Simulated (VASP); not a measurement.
Input of a VASP 6.6.1 run:

The input INCAR:

```
PREC = Accurate
ENCUT = 600
EDIFF = 1E-8
ISMEAR = -1
SIGMA = 0.15
LREAL = F
LASPH = T
NELM = 60
ALGO = Fast
ISIF = 3
LWAVE = F
LCHARG = T
GGA = PS
NBANDS = 15
IBRION = 6
NFREE = 2
POTIM = 0.015
NSW = 1
KPAR = 4
```

File KPOINTS:

```
regular mesh
0
Gamma
  16 16 8
```

Contents of POSCAR:

```
FeSi2
1.0
    2.6793823688      0.0000000000      0.0000000000
    0.0000000000      2.6793823688      0.0000000000
    0.0000000000      0.0000000000      5.1047680230
Fe Si
1 2
Direct
    0.0000000000      0.0000000000      0.0000000000
    0.5000000000      0.5000000000      0.2716124498
    0.5000000000      0.5000000000      0.7283875502
```

Potentials or basis: VASP PAW PBE potentials, release 64 (Fe, Si).

Launch:

```sh
$ cat potpaw_PBE.64/Fe/POTCAR potpaw_PBE.64/Si/POTCAR > POTCAR
$ mpirun -np 4 vasp_std > vasp.out
```

Q: What does it give for the Voigt bulk modulus?

A: 199 GPa.

Q: Predict the highest phonon frequency at Γ.

A: 554 cm⁻¹.

Phonon frequencies in cm⁻¹ (negative: imaginary):
| q point | frequencies |
| --- | --- |
| (0.000, 0.000, 0.000) | 0 0 0 231 231 297 297 366 554 |

Caveat: the PAW data sets were made with another functional, which shifts forces and pressure a little; the run has no spin polarisation. Spin polarisation is off, so any magnetic state and its effect on volume and gap are missing.

Run time: the PBEsol elastic-constant run behind this (3 atoms in its input) needed 38 min (wall time) on 4 MPI ranks of AMD EPYC 9755. The host was shared with other jobs, which can slow a run.
